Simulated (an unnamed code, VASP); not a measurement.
**Two plane-wave programs on CdF2**

Contents of INCAR:

```
  PREC = Accurate
  ENCUT = 520
  EDIFF = 1E-6
  ISMEAR = 0
  SIGMA = 0.05
  LREAL = False
  LASPH = True
  NELM = 100
  ALGO = Normal
  ISIF = 2
  LWAVE = False
  LCHARG = True
  GGA = PS
  LELF = True
  LVHAR = True
  NBANDS = 20
```

File KPOINTS:

```
Automatic mesh
0
Gamma
  8 8 8
```

Contents of POSCAR:

```
CdF2
1.0
    0.0000000000      2.5626338618      2.6143990658
    2.5626338618      0.0000000000      2.6143990658
    2.5626338618      2.5626338618      0.0000000000
Cd F
1 2
Direct
    0.0000000000      0.0000000000      0.0000000000
    0.2500000000      0.2500000000      0.2500000000
    0.7500000000      0.7500000000      0.7500000000
```

Input for the unnamed code:

```yaml
crystal:
  lattice:
    - [0.0, 2.5626338618, 2.6143990658]
    - [2.5626338618, 0.0, 2.6143990658]
    - [2.5626338618, 2.5626338618, 0.0]
  atoms:
    - { symbol: Cd, position: [0.0, 0.0, 0.0] }
    - { symbol: F, position: [0.25, 0.25, 0.25] }
    - { symbol: F, position: [0.75, 0.75, 0.75] }
basis:
  ecutwfc: 520.0
kpoints:
  mp_grid: { grid: [8, 8, 8] }
hamiltonian:
  xc: pbesol
scf:
  occupations: { method: gaussian, width: 0.05 }
output:
  forces: true
  stress: true
  eigenvalues: true
  write_density: true
  write_potential: true
  elf: true
  volumetric_format: npy
```

Alike in both runs: task single point; functional PBEsol; k mesh 8 × 8 × 8; occupations gaussian, width 0.05 eV; no spin polarisation.

```csv
,VASP,unnamed code
version,VASP 6.6.1,unnamed code
potentials or method,"VASP PAW PBE potentials, release 64 (Cd, F)","scalar-relativistic, plane waves, PAW"
plane-wave cutoff (eV),520,520
valence electrons in the cell,26,34
```

|  | VASP | unnamed code | unnamed code less VASP |
| --- | --- | --- | --- |
| gap on the k mesh at the Fermi level (eV) | 3.33 | 3.38 | +0.042 |
| least direct gap on the mesh (eV) | 3.59 | 3.64 | +0.042 |
| pressure (GPa) | 20.5 | 18.8 | -1.69 |
| traceless stress, the component that is largest in VASP (GPa) | -1.53 | -1.57 | -0.042 |

VASP's potentials were made for PBE, not for PBEsol. VASP's potentials hold 26 valence electrons a cell and the unnamed code's 34, so a difference there can come from the potentials and not from the codes.

Time and hardware:

|  | unnamed code | VASP |
| --- | --- | --- |
| wall time | 3.8 s | not given |
| run on | 1 thread | 1 core |
| processor | Arm Neoverse V1 | Intel Xeon Platinum 8259CL (Skylake/Cascade Lake) |
| launch command | `dft run input.yaml --threads 1 --pin off --max-ram 2048MiB --backend cpu --events-out ev --progress --plain --runs-dir out` | `mpirun -np 1 vasp_std > vasp.out` |

Each run was timed once on a host shared with other jobs, which can slow it. A run may also have computed things that aren't shown. The unnamed code was a development build. These times show the scale of the cost.
